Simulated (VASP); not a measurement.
**W: single point with PBEsol**

The system is W.

```
W
1.0
     0.00000    1.99955    2.09090
     1.99955    0.00000    2.09090
     1.99955    1.99955    0.00000
W
1
Direct
  0.00000 0.00000 0.00000
```

This cell differs from its parent crystal: strain -0.015 along x and y, +0.030 along z.

| Item | Value |
| --- | --- |
| Program | VASP 6.6.1 |
| Task | single point |
| Functional | PBEsol |
| Potentials or basis | VASP PAW PBE potentials, release 64 (W_sv) |
| Cutoff | 520 eV |
| k mesh | 20 × 20 × 20 |
| Occupations | gaussian, width 0.15 eV |
| Spin | no spin polarisation |
| Dipole correction | no |
| Further INCAR settings | ALGO = Fast; EDIFF = 1e-07; NBANDS = 13 |

The pressure is -12.0 GPa and the band gap on the k mesh is zero (bands 7 and 8 overlap by 3.70 eV).

Stress tensor (GPa, compression positive):
```
-15.38   0.00   0.00
  0.00 -15.38   0.00
  0.00   0.00  -5.34
```

Levels at points of the mesh, in eV from the Fermi level:
```
           k point  band 3  band 4  band 5  band 6  band 7  band 8  band 9  band 10  band 11  band 12
(0.00, 0.00, 0.00)  -37.36  -37.36   -8.96   -0.98   -0.39   -0.39    1.97     2.86    12.78    16.93
(0.50, 0.00, 0.00)  -37.57  -37.48   -5.56   -1.13   -0.49    0.55    4.68     5.03     9.97    12.34
(0.50, 0.50, 0.00)  -37.70  -37.70   -5.46   -4.39    2.34    4.88    5.53     5.53    11.84    11.98
(0.50, 0.00, 0.50)  -37.84  -37.77   -5.41   -4.48    3.20    4.74    5.22     5.94    10.99    11.64
```

Run time: 120 s on 1 thread of Intel(R) Xeon(R) Platinum 8259CL CPU @ 2.50GHz (Skylake/Cascade Lake), on a shared host, peak memory 0.25 GiB.

Caveat: the cell differs from its parent crystal (strain -0.015 along x and y, +0.030 along z); the stress differs along the axes, from -15 to -5 GPa; the PAW data sets were made with another functional, which shifts forces and pressure a little; spin-orbit coupling is left out, which moves the levels of the heavy elements.
